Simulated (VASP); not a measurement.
Here is a VASP 6.6.1 calculation.

File INCAR:

```
SYSTEM = GePt
  PREC = Accurate
  ENCUT = 520
  EDIFF = 1E-6
  ISMEAR = 0
  SIGMA = 0.1
  LREAL = .FALSE.
  LASPH = .TRUE.
  NELM = 100
  ALGO = Normal
  ISIF = 2
  LWAVE = .FALSE.
  LCHARG = .FALSE.
  GGA = PE
  NBANDS = 58
```

Contents of KPOINTS:

```
regular mesh
0
G
  4 6 4
  0 0 0
```

Contents of POSCAR:

```
GePt
1.0
    5.7190000000      0.0000000000      0.0000000000
    0.0000000000      3.6970000000      0.0000000000
    0.0000000000      0.0000000000      6.0840000000
Ge Pt
4 4
Direct
    0.1850000000      0.2500000000      0.5900000000
    0.3150000000      0.7500000000      0.0900000000
    0.6850000000      0.2500000000      0.9100000000
    0.8150000000      0.7500000000      0.4100000000
    0.9995000000      0.2500000000      0.1908000000
    0.5005000000      0.7500000000      0.6908000000
    0.4995000000      0.2500000000      0.3092000000
    0.0005000000      0.7500000000      0.8092000000
```

Potentials or basis: VASP PAW PBE potentials, release 64 (Ge_d, Pt).

Run with:

```sh
$ cat potpaw_PBE.64/Ge_d/POTCAR potpaw_PBE.64/Pt/POTCAR > POTCAR
$ mpirun -np 1 vasp_std > vasp.out
```

(1) Estimate the band gap on the k mesh.

(2) What does it give for the largest force?

Results:

(1) zero (bands 48 and 49 overlap by 1.15 eV).

(2) 0.137 eV/Å.

Caveat: spin-orbit coupling is left out, which moves the levels of the heavy elements.

Run time: the PBE single point behind this (8 atoms in its input) took 12 min on one MPI rank of Intel Xeon 8259CL. The host was shared with other jobs, which can slow a run.
